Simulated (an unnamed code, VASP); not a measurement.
**One calculation of Ta2SiO3, two programs**

```xyz
6
Lattice="3.5083 0.0000 0.0000 -1.7542 3.0383 0.0000 0.0000 0.0000 6.7083" Properties=species:S:1:pos:R:3 pbc="T T T"
Ta    0.0000    2.0255    4.6955
Ta    1.7542    1.0128    2.0128
Si    0.0000    0.0000    0.0000
O     0.0000    0.0000    3.3542
O     0.0000    2.0255    2.1123
O     1.7542    1.0128    4.5960
```

Change from the starting cell: species swapped into the Zr3HC2 type (P-3m1, No. 164).

Alike in both runs: functional PBE; k mesh 4 × 4 × 2; occupations gaussian, width 0.15 eV; no spin polarisation.

The unnamed code relaxed the structure, and its values are those at the end. VASP's run is a single point on that final structure, the one shown.

```csv
,VASP,unnamed code
version,VASP 6.6.1,unnamed code
potentials or method,"VASP PAW PBE potentials, release 64 (Ta_sv_GW, Si, O)","scalar-relativistic, plane waves, PAW"
plane-wave cutoff (eV),700,420
valence electrons in the cell,48,48
```

|  | VASP | unnamed code | unnamed code less VASP |
| --- | --- | --- | --- |
| gap on the k mesh at the Fermi level (eV) | 0.47 | 0.48 | +0.007 |
| least direct gap on the mesh (eV) | 0.85 | 0.86 | +0.006 |
| pressure (GPa) | -0.2 | 0.0 | +0.20 |
| rms of the force components (eV/Å) | 0.015 | 0.017 | +0.0020 |

With one functional, cell and mesh, what is left measures potentials, basis and numerics.

The k mesh is coarse, so the values compare programs but aren't converged. Neither program's run includes spin-orbit coupling.

Run times:

- unnamed code: 13 s of wall time on 1 thread of an Intel Xeon Platinum 8488C (Sapphire Rapids), started by `dft run input.yaml --threads 1 --pin off --max-ram 2560MiB --backend cpu --events-out ev --progress --plain --runs-dir out`.

Each time is that of a single run on a host shared with other jobs, which can slow it. The unnamed code's time covers its whole relaxation, of 13 steps. The unnamed code was a development build. These times show the scale of the cost.
